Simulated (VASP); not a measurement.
Here is a VASP 6.6.1 calculation.

The input POSCAR:

```
Ni
1.0
    0.0000000000      1.7355563800      1.7355563800
    1.7355563800      0.0000000000      1.7355563800
    1.7355563800      1.7355563800      0.0000000000
Ni
1
Direct
    0.0000000000      0.0000000000      0.0000000000
```

INCAR.step1

```
SYSTEM = Ni
PREC = Accurate
ENCUT = 660
ISMEAR = -1
SIGMA = 0.05
LREAL = .FALSE.
LASPH = .TRUE.
NELM = 200
ISPIN = 2
MAGMOM = 2
LMAXMIX = 4
NBANDS = 15
GGA = PE
ALGO = Normal
EDIFF = 1E-5
LWAVE = .TRUE.
LCHARG = .FALSE.
GGA_COMPAT = .FALSE.
```

Contents of INCAR.step2:

```
SYSTEM = Ni
PREC = Accurate
ENCUT = 660
EDIFF = 1E-6
ISMEAR = -1
SIGMA = 0.05
LREAL = .FALSE.
LASPH = .TRUE.
NELM = 200
ALGO = Normal
ISIF = 2
LWAVE = .FALSE.
LCHARG = .TRUE.
ISPIN = 2
MAGMOM = 2
LORBIT = 11
LMAXMIX = 4
METAGGA = R2SCAN
LMIXTAU = .TRUE.
LUSE_VDW = .TRUE.
IVDW_NL = 2
BPARAM = 11.95
CPARAM = 0.0093
LELF = .TRUE.
LVHAR = .TRUE.
NBANDS = 15
ISTART = 1
GGA_COMPAT = .FALSE.
```

Contents of KPOINTS:

```
regular mesh
0
G
  7 7 7
  0 0 0
```

Potentials or basis: VASP PAW PBE potentials, release 64 (Ni).

Run with:

```console
$ cat potpaw_PBE.64/Ni/POTCAR > POTCAR
$ cp INCAR.step1 INCAR
$ mpirun -np 1 vasp_std > vasp.out
$ cp INCAR.step2 INCAR
$ mpirun -np 1 vasp_std > vasp.out
```

(1) Predict the net moment.

(2) Estimate the pressure.

(3) What does it give for the site moments?

Answers

(1) 0.85 μB per cell.

(2) 0.6 GPa.

(3) Ni +0.86 μB.

Caveat: the k points lie up to 0.45 Å⁻¹ apart; the PAW data sets were made with another functional, which shifts forces and pressure a little.

Time and hardware: the VASP run behind this took 82 s (wall time) on one MPI rank of Intel Xeon 8481C. The host was shared with other jobs, which can slow a run.
